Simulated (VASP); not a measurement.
Fe: relaxation of cell and atoms with PBEsol

Fe:

```xyz
1
Lattice="0.0000 1.8058 1.8058 1.8058 0.0000 1.8058 1.8058 1.8058 0.0000" Properties=species:S:1:pos:R:3 pbc="T T T"
Fe    0.0000    0.0000    0.0000
```

- Program: VASP 6.6.1
- Task: relaxation of cell and atoms
- Functional: PBEsol
- Potentials or basis: VASP PAW PBE potentials, release 64 (Fe)
- Cutoff: 600 eV
- k mesh: 15 × 15 × 15
- Occupations: fermi-dirac, width 0.1 eV
- Spin: no spin polarisation
- Dipole correction: no
- Further INCAR settings: ALGO = Normal; EDIFF = 1e-06; IBRION = 2; EDIFFG = -0.01; NSW = 80; ISIF = 3

The relaxed volume is 9.86 Å³/atom. The relaxed cell is a = 2.407 Å, b = 2.407 Å, c = 2.407 Å, α = 60.00°, β = 60.00°, γ = 60.00° and the space group after relaxing (to 0.05 Å) is Fm-3m (No. 225). The energy gained by relaxing is 260.2 meV/atom. The ionic steps are 5, the pressure after relaxing is 0.1 GPa and the band gap on the k mesh is zero (band 4 reaches 8.36 eV, above the bottom of band 5 at 6.18 eV).

Step by step:
```
step  energy change (eV)  largest force (eV/Å)  pressure (GPa)  volume (Å³)
   1              0.0000                0.0000          -36.87        11.78
   2              0.4562                0.0000          134.78         7.74
   3             -0.2589                0.0000           -3.53         9.98
   4             -0.2601                0.0000           -1.20         9.90
   5             -0.2602                0.0000            0.12         9.86
```

Final structure:
```
Fe
1.0
     0.00000    1.70219    1.70219
     1.70219    0.00000    1.70219
     1.70219    1.70219    0.00000
Fe
1
Cartesian
  0.0000 0.0000 0.0000
```

Levels at points of the mesh, in eV from the Fermi level:
| k point | band 2 | band 3 | band 4 | band 5 | band 6 | band 7 |
| --- | --- | --- | --- | --- | --- | --- |
| (0.00, 0.00, 0.00) | -1.72 | -1.72 | -1.72 | -0.07 | -0.07 | 23.63 |

Run time: 16 s on 1 thread of AMD EPYC 9R45 96-Core Processor (Zen 5), with other jobs on the host, peak memory 0.11 GiB.

Caveat: the volume moved by over 15 % at a fixed basis, so the end points are rough; the PAW data sets were made with another functional, which shifts forces and pressure a little; the run has no spin polarisation. Spin polarisation is off, so any magnetic state and its effect on volume and gap are missing.
